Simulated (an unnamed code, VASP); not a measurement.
**Two plane-wave programs on Si3B5**

File INCAR:

```
ALGO     = Normal         # electronic algorithm
EDIFF    = 1E-7           # SCF threshold, eV
EDIFFG   = -0.01          # ionic threshold
ENCUT    = 600            # plane-wave cutoff, eV
GGA      = PE             # functional
IBRION   = 2              # ionic algorithm
ISIF     = 3              # what is computed and relaxed
ISMEAR   = 0              # smearing method
LASPH    = T              # aspherical terms in the spheres
LCHARG   = F              # write CHGCAR
LREAL    = F              # projectors in reciprocal space
LWAVE    = F              # write WAVECAR
NELM     = 100            # most SCF steps
NSW      = 100            # ionic steps
PREC     = Accurate       # precision mode
SIGMA    = 0.1            # smearing width, eV
```

KPOINTS

```
k-points
0
Gamma
  10 10 4
```

File POSCAR:

```
Si3B5
1.0
    3.1832482631      0.0000000000      0.0000000000
    0.0000000000      3.1832482631      0.0000000000
    0.0000000000      0.0000000000      9.0416885361
Si B
3 5
Direct
    0.0000000000      0.0000000000      0.0000000000
    0.5000000000      0.0000000000      0.1921079616
    0.0000000000      0.5000000000      0.8078920384
    0.5000000000      0.5000000000      0.6718815223
    0.5000000000      0.5000000000      0.3281184777
    0.0000000000      0.5000000000      0.3951725942
    0.0000000000      0.0000000000      0.5000000000
    0.5000000000      0.0000000000      0.6048274058
```

Input for the unnamed code:

```yaml
crystal:
  lattice:
    - [3.1832482631, 0.0, 0.0]
    - [0.0, 3.1832482631, 0.0]
    - [0.0, 0.0, 9.0416885361]
  atoms:
    - { symbol: Si, position: [0.0, 0.0, 0.0] }
    - { symbol: Si, position: [0.5, 0.0, 0.1921079616] }
    - { symbol: Si, position: [0.0, 0.5, 0.8078920384] }
    - { symbol: B, position: [0.5, 0.5, 0.6718815223] }
    - { symbol: B, position: [0.5, 0.5, 0.3281184777] }
    - { symbol: B, position: [0.0, 0.5, 0.3951725942] }
    - { symbol: B, position: [0.0, 0.0, 0.5] }
    - { symbol: B, position: [0.5, 0.0, 0.6048274058] }
basis:
  ecutwfc: 420
kpoints:
  mp_grid: { grid: [10, 10, 4] }
hamiltonian:
  xc: pbe
scf:
  occupations: { method: gaussian, width: 0.1 }
output:
  forces: true
  stress: true
  eigenvalues: true
  write_density: true
  write_potential: true
  elf: true
  volumetric_format: npy
relax:
  adjacent_minimum: "off"
  f_tol: 0.01
  max_steps: 80
  cell: { stress_tol: 0.05 }
```

Alike in both runs: task relaxation of cell and atoms; functional PBE; k mesh 10 × 10 × 4; occupations gaussian, width 0.1 eV; no spin polarisation.

|  | VASP | unnamed code |
| --- | --- | --- |
| version | VASP 6.6.1 | unnamed code |
| potentials or method | VASP PAW PBE potentials, release 64 (Si, B) | scalar-relativistic, plane waves, PAW |
| plane-wave cutoff (eV) | 600 | 420 |
| valence electrons in the cell | 27 | 27 |

```tsv
	VASP	unnamed code	unnamed code less VASP
gap on the k mesh at the Fermi level, each at its own relaxed structure (eV)	none	none	-
relaxed volume (Å³/atom)	11.48	11.48	+0.003
relaxed length of the cell vector where the two differ most in proportion (Å)	9.080	9.085	+0.0050
```

A gap of «none» marks a metal or a gap that the smearing closes.

How long it took:

- unnamed code: 24 s of wall time on 1 thread of an AMD EPYC 9R45 (Zen 5), started by `dft run input.yaml --threads 1 --pin off --max-ram 2560MiB --backend cpu --events-out ev --progress --plain --runs-dir out`.

Each time is that of a single run on a shared host, so it is rough. The unnamed code's time covers its whole relaxation, of 7 steps. The unnamed code was a development build.
